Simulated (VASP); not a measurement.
# GaN (P1) in VASP: single point with r2SCAN

Aim: the single point of GaN with r2SCAN.

Everything below comes from runs of VASP 6.6.1. Logs are shortened: lines on timing, memory, paths and dates and some standing lists are left out, and cuts for length are marked.

**1. The cell of the first run**

The typed cell holds 8 atoms: a = 4.507 Å, b = 4.507 Å, c = 4.507 Å, α = 90.00°, β = 90.00°, γ = 90.00°.

**2. Single point, r2SCAN (atoms moved at random)**

The input, POSCAR:

```
GaN
1.0
    4.5070012150      0.0000000000      0.0000000000
    0.0000000000     -4.5070012150      0.0000000000
    0.0000000000      0.0000000000     -4.5070012150
Ga N
4 4
Direct
   -0.0448315734      0.5457825765      0.4929099998
    0.5606605187      0.0022892481      0.5766078746
    0.5513117104      0.5155025047     -0.0151358256
    0.0023884803     -0.0368149468      0.0349037068
    0.7820876845      0.7403326541      0.7568788718
    0.2547877790      0.2096666956      0.7120160387
    0.1628860678      0.7817895357      0.2232052748
    0.7307093328      0.2414517322      0.2186140590
```

The input, INCAR.step1:

```
ALGO = Normal ; EDIFF = 1E-4
ENCUT = 520 ; GGA = PE
ISMEAR = 0 ; LASPH = T
LCHARG = F ; LREAL = F
LWAVE = T ; NBANDS = 46
NELM = 100 ; PREC = Accurate
SIGMA = 0.05
```

The input, INCAR.step2:

```
ALGO = Normal ; EDIFF = 1E-6
ENCUT = 520 ; ISIF = 2
ISMEAR = 0 ; ISTART = 1
LASPH = T ; LCHARG = F
LMIXTAU = T ; LREAL = F
LWAVE = F ; METAGGA = R2SCAN
NBANDS = 46 ; NELM = 100
PREC = Accurate ; SIGMA = 0.05
```

The input, KPOINTS:

```
k-points
0
Gamma
  6 6 6
```

Potentials or basis: VASP PAW PBE potentials, release 64 (Ga_d, N).

The run is started by

```console
$ cat potpaw_PBE.64/Ga_d/POTCAR potpaw_PBE.64/N/POTCAR > POTCAR
$ cp INCAR.step1 INCAR
$ mpirun -np 1 vasp_std > vasp.out
$ cp INCAR.step2 INCAR
$ mpirun -np 1 vasp_std > vasp.out
```

OUTCAR:

```text
EDIFF = 1E-6
   ENCUT = 520
   ISIF = 2
   ISMEAR = 0
   ISTART = 1
   LASPH = T
   LREAL = F
   METAGGA = R2SCAN
   NELM = 100
   PREC = Accurate

 ion  position               nearest neighbor table
   1  0.955  0.546  0.493-   5 1.67   7 1.87   8 2.11   6 2.26   2 2.75   4 2.80   3 2.87
   2  0.561  0.002  0.577-   5 1.75   6 1.77   8 2.09   1 2.75   3 2.86   4 2.87
   3  0.551  0.516  0.985-   5 1.78   8 1.81   6 2.28   2 2.86   1 2.87   4 2.87
   4  0.002  0.963  0.035-   7 1.38   5 1.89   8 1.94   6 2.16   1 2.80   3 2.87   2 2.87
   5  0.782  0.740  0.757-   1 1.67   2 1.75   3 1.78   4 1.89
   6  0.255  0.210  0.712-   2 1.77   4 2.16   1 2.26   3 2.28
   7  0.163  0.782  0.223-   4 1.38   1 1.87
   8  0.731  0.241  0.219-   3 1.81   4 1.94   2 2.09   1 2.11

  LATTYP: Found a simple cubic cell.
 ALAT       =     4.5070012150

  Lattice vectors:

 A1 = (   4.5070012150,   0.0000000000,   0.0000000000)
 A2 = (   0.0000000000,  -4.5070012150,   0.0000000000)
 A3 = (   0.0000000000,   0.0000000000,  -4.5070012150)

Analysis of symmetry for initial positions (statically):
=====================================================================
 Subroutine PRICEL returns:
 Original cell was already a primitive cell.

 Routine SETGRP: Setting up the symmetry group for a
 simple cubic supercell.

 Subroutine GETGRP returns: Found  1 space group operations
 (whereof  1 operations were pure point group operations)
 out of a pool of 48 trial point group operations.

The static configuration has the point symmetry C_1 .

Analysis of symmetry for dynamics (positions and initial velocities):
=====================================================================
 Subroutine PRICEL returns:
 Original cell was already a primitive cell.

 Routine SETGRP: Setting up the symmetry group for a
 simple cubic supercell.

 Subroutine GETGRP returns: Found  1 space group operations
 (whereof  1 operations were pure point group operations)
 out of a pool of 48 trial point group operations.

The dynamic configuration has the point symmetry C_1 .

 Subroutine INISYM returns: Found  1 space group operations
 (whereof  1 operations are pure point group operations),
 and found     1 'primitive' translations

----------------------------------------------------------------------------------------

                                     Primitive cell

  volume of cell :      91.5510

  direct lattice vectors                    reciprocal lattice vectors
     4.507001215  0.000000000  0.000000000     0.221877020  0.000000000  0.000000000
     0.000000000 -4.507001215  0.000000000     0.000000000 -0.221877020  0.000000000
     0.000000000  0.000000000 -4.507001215     0.000000000  0.000000000 -0.221877020

  length of vectors
     4.507001215  4.507001215  4.507001215     0.221877020  0.221877020  0.221877020

  position of ions in fractional coordinates (direct lattice)
     0.955168427  0.545782577  0.492910000
     0.560660519  0.002289248  0.576607875
     0.551311710  0.515502505  0.984864174
     0.002388480  0.963185053  0.034903707
     0.782087684  0.740332654  0.756878872
     0.254787779  0.209666696  0.712016039
     0.162886068  0.781789536  0.223205275
     0.730709333  0.241451732  0.218614059

  ion indices of the primitive-cell ions
   primitive index   ion index
                 1           1
                 2           2
                 3           3
                 4           4
                 5           5
                 6           6
                 7           7
                 8           8

----------------------------------------------------------------------------------------

 KPOINTS: k-points

Automatic generation of k-mesh.
 Grid dimensions read from file:
 generate k-points for:    6    6    6

 Generating k-lattice:

  Cartesian coordinates                     Fractional coordinates (reciprocal lattice)
     0.036979503  0.000000000  0.000000000     0.166666667  0.000000000  0.000000000
     0.000000000 -0.036979503  0.000000000     0.000000000  0.166666667  0.000000000
     0.000000000  0.000000000 -0.036979503     0.000000000  0.000000000  0.166666667

  Length of vectors
     0.036979503  0.036979503  0.036979503

  Shift w.r.t. Gamma in fractional coordinates (k-lattice)
     0.000000000  0.000000000  0.000000000

 Subroutine IBZKPT returns following result:
 ===========================================

 Found    112 irreducible k-points:

 Following reciprocal coordinates:
            Coordinates               Weight
  0.000000  0.000000  0.000000      1.000000
  0.166667  0.000000  0.000000      2.000000
  0.000000  0.166667  0.000000      2.000000
  0.000000  0.000000  0.166667      2.000000
  0.333333  0.000000  0.000000      2.000000
  0.000000  0.333333  0.000000      2.000000
[... 16 lines left out ...]
  0.000000 -0.333333  0.166667      2.000000
 -0.166667  0.000000  0.333333      2.000000
 [... further k-points ...]
   k-points           NKPTS =    112   k-points in BZ     NKDIM =    112   number of bands    NBANDS=     46
   number of dos      NEDOS =    301   number of ions     NIONS =      8
   total plane-waves  NPLWV =  46656
   dimension x,y,z NGX =    36 NGY =   36 NGZ =   36
   dimension x,y,z NGXF=    72 NGYF=   72 NGZF=   72
   ions per type =               4   4
   NGX,Y,Z   is equivalent  to a cutoff of  13.28, 13.28, 13.28 a.u.
   NGXF,Y,Z  is equivalent  to a cutoff of  26.56, 26.56, 26.56 a.u.
 SYSTEM =  unknown system
   PREC   = accura    normal or accurate (medium, high low for compatibility)
   ISTART =      1    job   : 0-new  1-cont  2-samecut
   ICHARG =      0    charge: 1-file 2-atom 10-const
   ISPIN  =      1    spin polarized calculation?
   LNONCOLLINEAR =      F non collinear calculations
   LSORBIT =      F    spin-orbit coupling
   LASPH  =      T    aspherical Exc in radial PAW
   ENCUT  =  520.0 eV  38.22 Ry    6.18 a.u.   8.38  8.38  8.38*2*pi/ulx,y,z
   NELM   =    100;   NELMIN=  2; NELMDL=  0     # of ELM steps
   EDIFF  = 0.1E-05   stopping-criterion for ELM
   LREAL  =      F    real-space projection
   EDIFFG = 0.1E-04   stopping-criterion for IOM
   NSW    =      0    number of steps for IOM
   IBRION =     -1    ionic relax: 0-MD 1-quasi-New 2-CG
   NFREE  =      0    steps in history (QN), initial steepest desc. (CG)
   ISIF   =      2    stress and relaxation
   ISYM   =      2    0-nonsym 1-usesym 2-fastsym
   POTIM  = 0.5000    time-step for ionic-motion
   TEBEG  =    0.0;   TEEND  =   0.0 temperature during run
   PSTRESS=    0.0 pullay stress
   NELECT =      72.0000    total number of electrons
   NUPDOWN=      -1.0000    fix difference up-down
   EMIN   =  10.00;   EMAX   =-10.00  energy-range for DOS
   EFERMI =   0.00;   METHOD = LEGACY
   ISMEAR =     0;   SIGMA  =   0.05  broadening in eV -4-tet -1-fermi 0-gaus
   EFERMI_NEDOS =   21; number of points for ismear=-14 and -15
   IALGO  =     38    algorithm
   IMIX   =      4    mixing-type and parameters
     AMIX     =   0.40;   BMIX     =  1.00
     AMIX_MAG =   1.60;   BMIX_MAG =  1.00
  volume/ion in A,a.u.               =      11.44        77.23
  Fermi-wavevector in a.u.,A,eV,Ry     =   1.511117  2.855596 31.068543  2.283473
  Thomas-Fermi vector in A             =   2.621216
   LORBIT       =      0    0 simple, 1 ext, 2 COOP (PROOUT), +10 PAW based schemes
   METAGGA = R2SCAN    functional components
   LHFCALC =     F    Hartree Fock is set to
   AEXX    =    0.0000 exact exchange contribution
   IVDW    =     0    specifies the selected vdW correction
   LEPSILON=     F    determine dielectric tensor
   LRPA    =     F    only Hartree local field effects (RPA)
 non-spin polarized calculation
 Gauss-broadening in eV      SIGMA  =   0.05
  energy-cutoff  :      520.00
  volume of cell :       91.55
 maximum number of plane-waves:      2517
 NGX is ok and might be reduce to    36
   NGX = 17   NGY = 17   NGZ = 17

 number of electron      71.9999997 magnetization

 Free energy of the ion-electron system (eV)
  ---------------------------------------------------
  ext. energy  EPLUGINS =         0.00000000
  ---------------------------------------------------
  free energy    TOTEN  =       -76.98556405 eV

  energy without entropy =      -76.98556405  energy(sigma->0) =      -76.98556405

 E-fermi :   5.9362     XC(G=0): -12.5585

 val. band max:        5.6522015358   @ k =   0.0000   0.0000   0.0000
 cond. band min:       6.5064837448   @ k =   0.0000   0.0000   0.0000
 fundamental gap:      0.8542822090
 Fermi energy:         5.9362128321

 k-point     1 :       0.0000    0.0000    0.0000
  band No.  band energies     occupation
      1     -13.8781      2.00000
      2     -12.7176      2.00000
      3     -10.9587      2.00000
      4     -10.3832      2.00000
      5      -9.6684      2.00000
      6      -9.6211      2.00000
[... 38 lines left out ...]
     45      15.4464      0.00000
     46      16.3835      0.00000

 k-point     2 :       0.1667    0.0000    0.0000
  band No.  band energies     occupation
      1     -13.8490      2.00000
      2     -12.7227      2.00000
      3     -10.9511      2.00000
      4     -10.3691      2.00000
      5      -9.6583      2.00000
      6      -9.6161      2.00000
[... 38 lines left out ...]
     45      15.2213      0.00000
     46      16.2005      0.00000

 k-point     3 :       0.0000    0.1667    0.0000
  band No.  band energies     occupation
      1     -13.8477      2.00000
      2     -12.7139      2.00000
      3     -10.9547      2.00000
      4     -10.3728      2.00000
      5      -9.6667      2.00000
      6      -9.6137      2.00000
[... 38 lines left out ...]
     45      15.5942      0.00000
     46      16.3996      0.00000

 k-point     4 :       0.0000    0.0000    0.1667
  band No.  band energies     occupation
      1     -13.8366      2.00000
      2     -12.7326      2.00000
      3     -10.9482      2.00000
      4     -10.3776      2.00000
      5      -9.6560      2.00000
      6      -9.6053      2.00000
[... 920 lines left out ...]
     45      15.2229      0.00000
     46      15.7378      0.00000

 k-point    23 :       0.0000   -0.3333    0.1667
  band No.  band energies     occupation
      1     -13.7555      2.00000
      2     -12.7172      2.00000
      3     -10.9337      2.00000
      4     -10.3473      2.00000
      5      -9.6489      2.00000
      6      -9.5873      2.00000
[... 38 lines left out ...]
     45      15.1525      0.00000
     46      15.8409      0.00000

 k-point    24 :      -0.1667    0.0000    0.3333
  band No.  band energies     occupation
      1     -13.7311      2.00000
      2     -12.7650      2.00000
      3     -10.9218      2.00000
      4     -10.3517      2.00000
      5      -9.6322      2.00000
      6      -9.5512      2.00000
[... 38 lines left out ...]
     45      15.2066      0.00000
     46      15.7227      0.00000

 [... further k-points ...]

------------------------ aborting loop because EDIFF is reached ----------------------------------------

  FORCE on cell =-STRESS in cart. coord.  units (eV):
  Direction    XX          YY          ZZ          XY          YZ          ZX
  --------------------------------------------------------------------------------------
  -------------------------------------------------------------------------------------
  Total       17.4735187     22.9478246     26.6750771     16.6747626    -14.0448514    -11.4638426
  in kB      305.7932722    401.5957223    466.8240700    291.8147350   -245.7902800   -200.6216381
  external PRESSURE =     391.4043548 kB  Pullay stress =       0.0000000 kB

 VOLUME and BASIS-vectors are now :
 -----------------------------------------------------------------------------
  energy-cutoff  :      520.00
  volume of cell :       91.55
      direct lattice vectors                 reciprocal lattice vectors
     4.507001215  0.000000000  0.000000000     0.221877020  0.000000000  0.000000000
     0.000000000 -4.507001215  0.000000000     0.000000000 -0.221877020  0.000000000
     0.000000000  0.000000000 -4.507001215     0.000000000  0.000000000 -0.221877020

 POSITION                                       TOTAL-FORCE (eV/Angst)
 -----------------------------------------------------------------------------------
      4.30495     -2.45984     -2.22155         5.608116      6.250194      4.618133
      2.52690     -0.01032     -2.59877        -2.894876     -3.052087      4.640735
      2.48476     -2.32337     -4.43878        -5.816943      2.498905     -1.282550
      0.01076     -4.34108     -0.15731       -12.409457    -20.541454     18.185217
      3.52487     -3.33668     -3.41125        -1.943816     -1.712754     -2.443853
      1.14833     -0.94497     -3.20906        -1.691019     -3.069026     -2.159407
      0.73413     -3.52353     -1.00599        18.522367     19.387612    -18.756120
      3.29331     -1.08822     -0.98529         0.625627      0.238610     -2.802155
 -----------------------------------------------------------------------------------
    total drift:                                0.006857     -0.030153      0.004655

  FREE ENERGIE OF THE ION-ELECTRON SYSTEM (eV)
  ---------------------------------------------------
  free  energy   TOTEN  =       -76.9855640514 eV

  energy  without entropy=      -76.9855640514  energy(sigma->0) =      -76.98556405
```

Run time: 11 min. Hardware: 1 thread of Intel Xeon 6975P-C (Granite Rapids), shared host; peak memory 0.45 GiB.

Results:

| Property | Result |
| --- | --- |
| Free energy | -76.9856 eV |
| Pressure | 39.1 GPa |
| Largest force | 32.722 eV/Å |
| Band gap on the k mesh | 0.85 eV, direct |

Forces on the atoms (eV/Å):
```
Ga    5.608   6.250   4.618
Ga   -2.895  -3.052   4.641
Ga   -5.817   2.499  -1.283
Ga  -12.409 -20.541  18.185
N    -1.944  -1.713  -2.444
N    -1.691  -3.069  -2.159
N    18.522  19.388 -18.756
N     0.626   0.239  -2.802
```

Stress tensor (GPa, compression positive):
```
 30.58  29.18 -20.06
 29.18  40.16 -24.58
-20.06 -24.58  46.68
```

Caveat: the cell differs from its parent crystal (atoms moved at random); the PAW data sets were made with another functional, which shifts forces and pressure a little.
